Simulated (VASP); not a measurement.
# Cs2KCrTe6 (Fm-3m) in VASP: notebook

The runs below take Cs2KCrTe6 through single point, with PBE, RPBE, LDA+U.

Everything below comes from runs of VASP 6.6.1. Logs are shortened: lines on timing, memory, paths and dates and some standing lists are left out, and cuts for length are marked.

### 1 The cell of the first run

Symmetry: Fm-3m, No. 225, cubic system. Conventional cell: a = 10.713 Å, b = 10.713 Å, c = 10.713 Å, α = 90.00°, β = 90.00°, γ = 90.00°. K (site symmetry m-3m) has 6 Te at 3.05 Å within 4.0 Å. Cr (site symmetry m-3m) has 6 Te at 2.30 Å within 3.0 Å. Within 3.1 Å of Te (site symmetry 4mm) lie 1 Cr at 2.30 Å and 1 K at 3.05 Å. Within 5.0 Å of Cs (site symmetry -43m) lie 12 Te at 3.81 Å and 4 K at 4.64 Å and 4 Cr at 4.64 Å.

### 2 Single point, PBE

Contents of INCAR:

```
PREC = Accurate
ENCUT = 520
EDIFF = 1E-7
ISMEAR = 1
SIGMA = 0.0199
LREAL = False
LASPH = True
NELM = 100
ALGO = Normal
ISIF = 2
LWAVE = False
LCHARG = False
GGA = PE
NBANDS = 48
```

Contents of KPOINTS:

```
regular mesh
0
Gamma
  3 3 3
```

Contents of POSCAR:

```
Cs2KCrTe6
1.0
    0.0000000000      5.3562760000      5.3562760000
    5.3562760000      0.0000000000      5.3562760000
    5.3562760000      5.3562760000      0.0000000000
K Cr Te Cs
1 1 6 2
Direct
    0.5000000000      0.5000000000      0.5000000000
    0.0000000000      0.0000000000      0.0000000000
    0.7850000000      0.2150000000      0.2150000000
    0.2150000000      0.7850000000      0.2150000000
    0.2150000000      0.7850000000      0.7850000000
    0.7850000000      0.2150000000      0.7850000000
    0.2150000000      0.2150000000      0.7850000000
    0.7850000000      0.7850000000      0.2150000000
    0.2500000000      0.2500000000      0.2500000000
    0.7500000000      0.7500000000      0.7500000000
```

Potentials or basis: VASP PAW PBE potentials, release 64 (K_sv, Cr_pv, Te, Cs_sv).

On the command line:

```bash
cat potpaw_PBE.64/K_sv/POTCAR potpaw_PBE.64/Cr_pv/POTCAR potpaw_PBE.64/Te/POTCAR potpaw_PBE.64/Cs_sv/POTCAR > POTCAR
mpirun -np 1 vasp_std > vasp.out
```

OUTCAR:

```text
PREC = Accurate
   ENCUT = 520
   EDIFF = 1E-7
   ISMEAR = 1
   LREAL = False
   LASPH = True
   NELM = 100
   ISIF = 2
   GGA = PE

 ion  position               nearest neighbor table
   1  0.500  0.500  0.500-   3 3.05   4 3.05   5 3.05   6 3.05   7 3.05   8 3.05
   2  0.000  0.000  0.000-   3 2.30   4 2.30   5 2.30   6 2.30   7 2.30   8 2.30
   3  0.785  0.215  0.215-   2 2.30   1 3.05   4 3.26   6 3.26   7 3.26   8 3.26
   4  0.215  0.785  0.215-   2 2.30   1 3.05   3 3.26   5 3.26   7 3.26   8 3.26
   5  0.215  0.785  0.785-   2 2.30   1 3.05   4 3.26   6 3.26   7 3.26   8 3.26
   6  0.785  0.215  0.785-   2 2.30   1 3.05   3 3.26   5 3.26   7 3.26   8 3.26
   7  0.215  0.215  0.785-   2 2.30   1 3.05   3 3.26   4 3.26   5 3.26   6 3.26
   8  0.785  0.785  0.215-   2 2.30   1 3.05   3 3.26   4 3.26   5 3.26   6 3.26
   9  0.250  0.250  0.250-
  10  0.750  0.750  0.750-

  LATTYP: Found a face centered cubic cell.
 ALAT       =    10.7125520000

  Lattice vectors:

 A1 = (   0.0000000000,   5.3562760000,   5.3562760000)
 A2 = (   5.3562760000,   0.0000000000,   5.3562760000)
 A3 = (   5.3562760000,   5.3562760000,   0.0000000000)

Analysis of symmetry for initial positions (statically):
=====================================================================
 Subroutine PRICEL returns:
 Original cell was already a primitive cell.

 Routine SETGRP: Setting up the symmetry group for a
 face centered cubic supercell.

 Subroutine GETGRP returns: Found 48 space group operations
 (whereof 48 operations were pure point group operations)
 out of a pool of 48 trial point group operations.

The static configuration has the point symmetry O_h .

Analysis of symmetry for dynamics (positions and initial velocities):
=====================================================================
 Subroutine PRICEL returns:
 Original cell was already a primitive cell.

 Routine SETGRP: Setting up the symmetry group for a
 face centered cubic supercell.

 Subroutine GETGRP returns: Found 48 space group operations
 (whereof 48 operations were pure point group operations)
 out of a pool of 48 trial point group operations.

The dynamic configuration has the point symmetry O_h .

 Subroutine INISYM returns: Found 48 space group operations
 (whereof 48 operations are pure point group operations),
 and found     1 'primitive' translations

----------------------------------------------------------------------------------------

                                     Primitive cell

  volume of cell :     307.3398

  direct lattice vectors                    reciprocal lattice vectors
     0.000000000  5.356276000  5.356276000    -0.093348438  0.093348438  0.093348438
     5.356276000  0.000000000  5.356276000     0.093348438 -0.093348438  0.093348438
     5.356276000  5.356276000  0.000000000     0.093348438  0.093348438 -0.093348438

  length of vectors
     7.574918163  7.574918163  7.574918163     0.161684238  0.161684238  0.161684238

  position of ions in fractional coordinates (direct lattice)
     0.500000000  0.500000000  0.500000000
     0.000000000  0.000000000  0.000000000
     0.785000000  0.215000000  0.215000000
     0.215000000  0.785000000  0.215000000
     0.215000000  0.785000000  0.785000000
     0.785000000  0.215000000  0.785000000
     0.215000000  0.215000000  0.785000000
     0.785000000  0.785000000  0.215000000
     0.250000000  0.250000000  0.250000000
     0.750000000  0.750000000  0.750000000

  ion indices of the primitive-cell ions
   primitive index   ion index
                 1           1
                 2           2
                 3           3
                 4           4
                 5           5
                 6           6
                 7           7
                 8           8
                 9           9
                10          10

----------------------------------------------------------------------------------------

 KPOINTS: regular mesh

Automatic generation of k-mesh.
 Grid dimensions read from file:
 generate k-points for:    3    3    3

 Generating k-lattice:

  Cartesian coordinates                     Fractional coordinates (reciprocal lattice)
    -0.031116146  0.031116146  0.031116146     0.333333333  0.000000000  0.000000000
     0.031116146 -0.031116146  0.031116146     0.000000000  0.333333333  0.000000000
     0.031116146  0.031116146 -0.031116146     0.000000000  0.000000000  0.333333333

  Length of vectors
     0.053894746  0.053894746  0.053894746

  Shift w.r.t. Gamma in fractional coordinates (k-lattice)
     0.000000000  0.000000000  0.000000000

 Subroutine IBZKPT returns following result:
 ===========================================

 Found      4 irreducible k-points:

 Following reciprocal coordinates:
            Coordinates               Weight
  0.000000  0.000000  0.000000      1.000000
  0.333333  0.000000  0.000000      8.000000
  0.333333  0.333333  0.000000      6.000000
 -0.333333  0.333333  0.000000     12.000000
   k-points           NKPTS =      4   k-points in BZ     NKDIM =      4   number of bands    NBANDS=     48
   number of dos      NEDOS =    301   number of ions     NIONS =     10
   total plane-waves  NPLWV = 175616
   dimension x,y,z NGX =    56 NGY =   56 NGZ =   56
   dimension x,y,z NGXF=   112 NGYF=  112 NGZF=  112
   ions per type =               1   1   6   2
   NGX,Y,Z   is equivalent  to a cutoff of  12.29, 12.29, 12.29 a.u.
   NGXF,Y,Z  is equivalent  to a cutoff of  24.58, 24.58, 24.58 a.u.
 SYSTEM =  unknown system
   PREC   = accura    normal or accurate (medium, high low for compatibility)
   ISTART =      0    job   : 0-new  1-cont  2-samecut
   ICHARG =      2    charge: 1-file 2-atom 10-const
   ISPIN  =      1    spin polarized calculation?
   LNONCOLLINEAR =      F non collinear calculations
   LSORBIT =      F    spin-orbit coupling
   LASPH  =      T    aspherical Exc in radial PAW
   ENCUT  =  520.0 eV  38.22 Ry    6.18 a.u.  14.08 14.08 14.08*2*pi/ulx,y,z
   NELM   =    100;   NELMIN=  2; NELMDL= -5     # of ELM steps
   EDIFF  = 0.1E-06   stopping-criterion for ELM
   LREAL  =      F    real-space projection
   EDIFFG = 0.1E-05   stopping-criterion for IOM
   NSW    =      0    number of steps for IOM
   IBRION =     -1    ionic relax: 0-MD 1-quasi-New 2-CG
   NFREE  =      0    steps in history (QN), initial steepest desc. (CG)
   ISIF   =      2    stress and relaxation
   ISYM   =      2    0-nonsym 1-usesym 2-fastsym
   POTIM  = 0.5000    time-step for ionic-motion
   TEBEG  =    0.0;   TEEND  =   0.0 temperature during run
   PSTRESS=    0.0 pullay stress
   NELECT =      75.0000    total number of electrons
   NUPDOWN=      -1.0000    fix difference up-down
   EMIN   =  10.00;   EMAX   =-10.00  energy-range for DOS
   EFERMI =   0.00;   METHOD = LEGACY
   ISMEAR =     1;   SIGMA  =   0.02  broadening in eV -4-tet -1-fermi 0-gaus
   EFERMI_NEDOS =   21; number of points for ismear=-14 and -15
   IALGO  =     38    algorithm
   IMIX   =      4    mixing-type and parameters
     AMIX     =   0.40;   BMIX     =  1.00
     AMIX_MAG =   1.60;   BMIX_MAG =  1.00
  volume/ion in A,a.u.               =      30.73       207.40
  Fermi-wavevector in a.u.,A,eV,Ry     =   1.023031  1.933249 14.239766  1.046593
  Thomas-Fermi vector in A             =   2.156743
   LORBIT       =      0    0 simple, 1 ext, 2 COOP (PROOUT), +10 PAW based schemes
   GGA     = PE    functional components
   LHFCALC =     F    Hartree Fock is set to
   AEXX    =    0.0000 exact exchange contribution
   IVDW    =     0    specifies the selected vdW correction
   LEPSILON=     F    determine dielectric tensor
   LRPA    =     F    only Hartree local field effects (RPA)
 non-spin polarized calculation
 Methfessel and Paxton  Order N= 1 SIGMA  =   0.02
  energy-cutoff  :      520.00
  volume of cell :      307.34
 maximum number of plane-waves:      8363
   NGX = 29   NGY = 29   NGZ = 29

 number of electron      75.0000007 magnetization

 Free energy of the ion-electron system (eV)
  ---------------------------------------------------
  ext. energy  EPLUGINS =         0.00000000
  ---------------------------------------------------
  free energy    TOTEN  =       -28.73809043 eV

  energy without entropy =      -28.73517016  energy(sigma->0) =      -28.73711701

 E-fermi :   5.1505     XC(G=0):  -9.2874

 val. band max:        5.1320512882   @ k =   0.3333   0.3333   0.0000
 cond. band min:       5.1563259109   @ k =   0.3333   0.0000   0.0000
 fundamental gap:      0.0242746227
 Fermi energy:         5.1504784707

 k-point     1 :       0.0000    0.0000    0.0000
  band No.  band energies     occupation
      1     -37.9606      2.00000
      2     -37.9606      2.00000
      3     -37.9606      2.00000
      4     -24.6593      2.00000
      5     -16.2122      2.00000
      6     -16.1945      2.00000
[... 40 lines left out ...]
     47       8.7793      0.00000
     48       8.7793      0.00000

 k-point     2 :       0.3333    0.0000    0.0000
  band No.  band energies     occupation
      1     -37.9606      2.00000
      2     -37.9606      2.00000
      3     -37.9606      2.00000
      4     -24.6592      2.00000
      5     -16.2073      2.00000
      6     -16.1984      2.00000
[... 40 lines left out ...]
     47       9.0338      0.00000
     48       9.2185      0.00000

 k-point     3 :       0.3333    0.3333    0.0000
  band No.  band energies     occupation
      1     -37.9606      2.00000
      2     -37.9606      2.00000
      3     -37.9606      2.00000
      4     -24.6592      2.00000
      5     -16.2071      2.00000
      6     -16.1983      2.00000
[... 40 lines left out ...]
     47       9.8000      0.00000
     48       9.8296      0.00000

 k-point     4 :      -0.3333    0.3333    0.0000
  band No.  band energies     occupation
      1     -37.9606      2.00000
      2     -37.9606      2.00000
      3     -37.9606      2.00000
      4     -24.6592      2.00000
      5     -16.2025      2.00000
      6     -16.2025      2.00000
[... 40 lines left out ...]
     47       9.9972      0.00000
     48      10.3992      0.00000

------------------------ aborting loop because EDIFF is reached ----------------------------------------

  FORCE on cell =-STRESS in cart. coord.  units (eV):
  Direction    XX          YY          ZZ          XY          YZ          ZX
  --------------------------------------------------------------------------------------
  -------------------------------------------------------------------------------------
  Total       29.5441272     29.5441272     29.5441272      0.0000000      0.0000000     -0.0000000
  in kB      154.0149605    154.0149605    154.0149605      0.0000000      0.0000000     -0.0000000
  external PRESSURE =     154.0149605 kB  Pullay stress =       0.0000000 kB

 VOLUME and BASIS-vectors are now :
 -----------------------------------------------------------------------------
  energy-cutoff  :      520.00
  volume of cell :      307.34
      direct lattice vectors                 reciprocal lattice vectors
     0.000000000  5.356276000  5.356276000    -0.093348438  0.093348438  0.093348438
     5.356276000  0.000000000  5.356276000     0.093348438 -0.093348438  0.093348438
     5.356276000  5.356276000  0.000000000     0.093348438  0.093348438 -0.093348438

 POSITION                                       TOTAL-FORCE (eV/Angst)
 -----------------------------------------------------------------------------------
      5.35628      5.35628      5.35628        -0.000000     -0.000000     -0.000000
      0.00000      0.00000      0.00000        -0.000000     -0.000000     -0.000000
      2.30320      5.35628      5.35628         4.409272     -0.000000     -0.000000
      5.35628      2.30320      5.35628        -0.000000      4.409272     -0.000000
      8.40935      5.35628      5.35628        -4.409272     -0.000000     -0.000000
      5.35628      8.40935      5.35628        -0.000000     -4.409272     -0.000000
      5.35628      5.35628      2.30320        -0.000000     -0.000000      4.409272
      5.35628      5.35628      8.40935        -0.000000     -0.000000     -4.409272
      2.67814      2.67814      2.67814         0.000000      0.000000      0.000000
      8.03441      8.03441      8.03441        -0.000000     -0.000000     -0.000000
 -----------------------------------------------------------------------------------
    total drift:                                0.000000     -0.000000      0.000000

  FREE ENERGIE OF THE ION-ELECTRON SYSTEM (eV)
  ---------------------------------------------------
  free  energy   TOTEN  =       -28.7380904299 eV

  energy  without entropy=      -28.7351701599  energy(sigma->0) =      -28.73711701
```

It took 6 min on 1 thread of Intel Xeon 8259CL, shared host; peak memory 0.47 GiB.

Results:

* Free energy: -28.7381 eV
* Pressure: 15.4 GPa
* Largest force: 4.409 eV/Å
* Band gap on the k mesh: zero (an odd number of electrons rules out a gap without spin polarisation)

Forces on the atoms (eV/Å):
```
K    0.000  0.000  0.000
Cr   0.000  0.000  0.000
Te   4.409  0.000  0.000
Te   0.000  4.409  0.000
Te  -4.409  0.000  0.000
Te   0.000 -4.409  0.000
Te   0.000  0.000  4.409
Te   0.000  0.000 -4.409
Cs   0.000  0.000  0.000
Cs   0.000  0.000  0.000
```

Caveat: the cell stands under pressure; spin-orbit coupling is left out, which moves the levels of the heavy elements; the run has no spin polarisation; forces of over 1 eV/Å act on the atoms, so gaps and moduli don't describe the material at rest. Spin polarisation is off, so any magnetic state and its effect on volume and gap are missing.

### 3 Single point, RPBE

Contents of INCAR:

```
PREC = Accurate ; ENCUT = 520
EDIFF = 1E-6 ; ISMEAR = 1
SIGMA = 0.0199 ; LREAL = F
LASPH = T ; NELM = 80
ALGO = Normal ; ISIF = 2
LWAVE = F ; LCHARG = F
GGA = RP ; NBANDS = 48
```

Contents of KPOINTS:

```
Automatic mesh
0
Gamma
  3 3 3
```

POSCAR is that of step 2.

Potentials or basis: VASP PAW PBE potentials, release 64 (K_sv, Cr_pv, Te, Cs_sv).

On the command line:

```bash
cat potpaw_PBE.64/K_sv/POTCAR potpaw_PBE.64/Cr_pv/POTCAR potpaw_PBE.64/Te/POTCAR potpaw_PBE.64/Cs_sv/POTCAR > POTCAR
mpirun -np 1 vasp_std > vasp.out
```

It took 5.6 min on 1 thread of Intel Xeon 8259CL, shared host; peak memory 0.48 GiB.

Results (log left out):

```
Free energy            : -24.7703 eV
Pressure               : 17.2 GPa
Largest force          : 4.500 eV/Å
Band gap on the k mesh : zero (an odd number of electrons rules out a gap without spin polarisation)
```

Forces on the atoms (eV/Å):
```
K    0.000  0.000  0.000
Cr   0.000  0.000  0.000
Te   4.500  0.000  0.000
Te   0.000  4.500  0.000
Te  -4.500  0.000  0.000
Te   0.000 -4.500  0.000
Te   0.000  0.000  4.500
Te   0.000  0.000 -4.500
Cs   0.000  0.000  0.000
Cs   0.000  0.000  0.000
```

Levels at points of the mesh, in eV from the Fermi level:
```
           k point  band 33  band 34  band 35  band 36  band 37  band 38  band 39  band 40  band 41  band 42
(0.00, 0.00, 0.00)    -1.13    -0.13    -0.13    -0.13     0.52     0.52     0.52     0.97     0.97     0.97
```

Caveat: the cell stands under pressure; the PAW data sets were made with another functional, which shifts forces and pressure a little; spin-orbit coupling is left out, which moves the levels of the heavy elements; the run has no spin polarisation. Spin polarisation is off, so any magnetic state and its effect on volume and gap are missing.

### 4 Single point, LDA+U

Contents of INCAR:

```
SYSTEM = Cs2KCrTe6
PREC = Accurate ; ENCUT = 520
EDIFF = 1E-7 ; ISMEAR = 1
SIGMA = 0.01 ; LREAL = .False.
LASPH = .True. ; NELM = 150
ALGO = Normal ; ISIF = 2
LWAVE = .False. ; LCHARG = .False.
LMAXMIX = 4 ; LDAU = .True.
LDAUTYPE = 2 ; LDAUL = -1 2 -1 -1
LDAUU = 0 4 0 0 ; LDAUJ = 0 0 0 0
LDAUPRINT = 1 ; GGA = CA
NBANDS = 48
```

Contents of KPOINTS:

```
regular mesh
0
Gamma
  3 3 3
  0 0 0
```

POSCAR is that of step 3.

Potentials or basis: VASP PAW LDA potentials, release 64 (K_sv, Cr_pv, Te, Cs_sv).

On the command line:

```bash
cat potpaw_LDA.64/K_sv/POTCAR potpaw_LDA.64/Cr_pv/POTCAR potpaw_LDA.64/Te/POTCAR potpaw_LDA.64/Cs_sv/POTCAR > POTCAR
mpirun -np 1 vasp_std > vasp.out
```

Wall time 4.2 min (1 thread of Intel Xeon 8259CL, shared host); peak memory 0.38 GiB.

Results (log left out):

```
Free energy            : -31.1157 eV
Pressure               : 11.1 GPa
Largest force          : 3.981 eV/Å
Band gap on the k mesh : zero (an odd number of electrons rules out a gap without spin polarisation)
```

Forces on the atoms (eV/Å):
```
K    0.000  0.000  0.000
Cr   0.000  0.000  0.000
Te   3.981  0.000  0.000
Te   0.000  3.981  0.000
Te  -3.981  0.000  0.000
Te   0.000 -3.981  0.000
Te   0.000  0.000  3.981
Te   0.000  0.000 -3.981
Cs   0.000  0.000  0.000
Cs   0.000  0.000  0.000
```

Levels at points of the mesh, in eV from the Fermi level:
```csv
k point,band 34,band 35,band 36,band 37,band 38,band 39,band 40,band 41
"(0.00, 0.00, 0.00)",-0.12,-0.12,-0.12,0.48,0.48,0.48,0.96,0.96
```

Eigenvalues of the final occupation matrices:
| site | spin | trace | eigenvalues |
| --- | --- | --- | --- |
| site 2 d | 1 | 2.40 | 0.43 0.43 0.43 0.56 0.56 |
| site 2 d | 2 | 2.40 | 0.43 0.43 0.43 0.56 0.56 |

Caveat: the cell stands under pressure; spin-orbit coupling is left out, which moves the levels of the heavy elements; the run has no spin polarisation; U without spin polarisation on a metal has little footing; the U is typed as a test and isn't derived for this compound; forces of over 1 eV/Å act on the atoms, so gaps and moduli don't describe the material at rest.

### 5 Summary

| level | potentials or basis | U | smearing | gap on the mesh (eV) | pressure (GPa) | largest force (eV/Å) |
| --- | --- | --- | --- | --- | --- | --- |
| PBE | VASP PAW PBE potentials, release 64 (K_sv, Cr_pv, Te, Cs_sv) | - | methfessel-paxton 0.0199 eV | none | 15.4 | 4.41 |
| RPBE | VASP PAW PBE potentials, release 64 (K_sv, Cr_pv, Te, Cs_sv) | - | methfessel-paxton 0.0199 eV | none | 17.2 | 4.50 |
| LDA+U | VASP PAW LDA potentials, release 64 (K_sv, Cr_pv, Te, Cs_sv) | Cr d U = 4.0 eV | methfessel-paxton 0.01 eV | none | 11.1 | 3.98 |

Alike in all rows: task single point; no spin polarisation; cell as given; k mesh 3 × 3 × 3; cutoff (eV) 520.

Caveats: the cell stands under pressure; spin-orbit coupling is left out, which moves the levels of the heavy elements; the run has no spin polarisation; forces of over 1 eV/Å act on the atoms, so gaps and moduli don't describe the material at rest (at least some runs); the PAW data sets were made with another functional, which shifts forces and pressure a little (at least some runs); U without spin polarisation on a metal has little footing (at least some runs); the U is typed as a test and isn't derived for this compound (at least some runs).

Absolute energies hang on the potentials; compare differences alone.
